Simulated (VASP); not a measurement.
A run of VASP 6.6.1 is set up as follows.

INCAR

```
SYSTEM = LiNO3
  PREC = Accurate
  ENCUT = 750
  EDIFF = 1E-6
  ISMEAR = 1
  SIGMA = 0.01
  LREAL = .False.
  LASPH = .True.
  NELM = 120
  ALGO = Normal
  ISIF = 2
  LWAVE = .False.
  LCHARG = .False.
  NBANDS = 21
  GGA_COMPAT = .False.
```

KPOINTS

```
regular mesh
0
Gamma
  5 5 5
  0 0 0
```

File POSCAR:

```
LiNO3
1.0
    2.0613218600      1.1901047300      3.3561270900
   -2.0613218600      1.1901047300      3.3561270900
    0.0000000000     -2.3802094700      3.3561270900
Li N O
1 1 3
Direct
    0.0000000000      0.0000000000      0.0000000000
    0.5000000000      0.5000000000      0.5000000000
    0.0000000000      0.0000000000      0.5000000000
    0.5000000000      0.0000000000      0.0000000000
    0.0000000000      0.5000000000      0.0000000000
```

Potentials or basis: VASP PAW LDA potentials, release 64 (Li_sv, N, O).

Launch:

```bash
$ cat potpaw_LDA.64/Li_sv/POTCAR potpaw_LDA.64/N/POTCAR potpaw_LDA.64/O/POTCAR > POTCAR
$ mpirun -np 1 vasp_std > vasp.out
```

(1) Estimate the band gap on the k mesh.

(2) Estimate the pressure.

Answers

(1) zero (bands 13 and 14 overlap by 1.03 eV).

(2) -12.7 GPa.

Caveat: the k points lie up to 0.37 Å⁻¹ apart, too coarse for converged energies and pressures of a metal.

The LDA single point behind this (5 atoms in its input) took 70 s of wall time on one MPI rank of Intel Xeon (Emerald Rapids). The host was shared, so the time is rough.
